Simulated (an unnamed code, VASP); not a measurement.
## One calculation of BP, two programs

```
CELL_PARAMETERS angstrom
3.15900 0.00000 0.00000
-1.57950 2.73577 0.00000
0.00000 0.00000 28.00000
ATOMIC_POSITIONS crystal
B 0.33333 0.66667 0.51275
P 0.66667 0.33333 0.48725
```

Alike in both runs: task single point; functional PBE; k mesh 12 × 12 × 1; occupations gaussian, width 0.02 eV; no spin polarisation.

|  | VASP | unnamed code |
| --- | --- | --- |
| version | VASP 6.6.1 | unnamed code |
| potentials or method | VASP PAW PBE potentials, release 64 (B, P) | scalar-relativistic, plane waves, PAW |
| plane-wave cutoff (eV) | 420 | 420 |
| valence electrons in the cell | 8 | 8 |

VASP gave:

```
gap on the k mesh at the Fermi level (eV) : 0.61
least direct gap on the mesh (eV)         : 1.38
rms of the force components (eV/Å)        : 2.021
```

Problem. Estimate the unnamed code's values.

Solution. gap on the k mesh at the Fermi level (eV): 0.62; least direct gap on the mesh (eV): 1.36; rms of the force components (eV/Å): 2.016.

Atom by atom the forces differ by 0.006 eV/Å (rms over components).

Run times:

|  | VASP | unnamed code |
| --- | --- | --- |
| wall time | not given | 3.5 s |
| run on | 1 core | 1 thread |
| processor | Intel Xeon 6975P-C (Granite Rapids) | AMD EPYC 7R43 (Zen 3) |
| launch command | `mpirun -np 1 vasp_std > vasp.out` | `dft run input.yaml --threads 1 --pin off --max-ram 3072MiB --backend cpu --events-out ev --progress --plain --runs-dir out` |

Each run was timed once on a host shared with other jobs, which can slow it. A run may also have computed things that aren't shown. The unnamed code was a development build. These times show the scale of the cost.
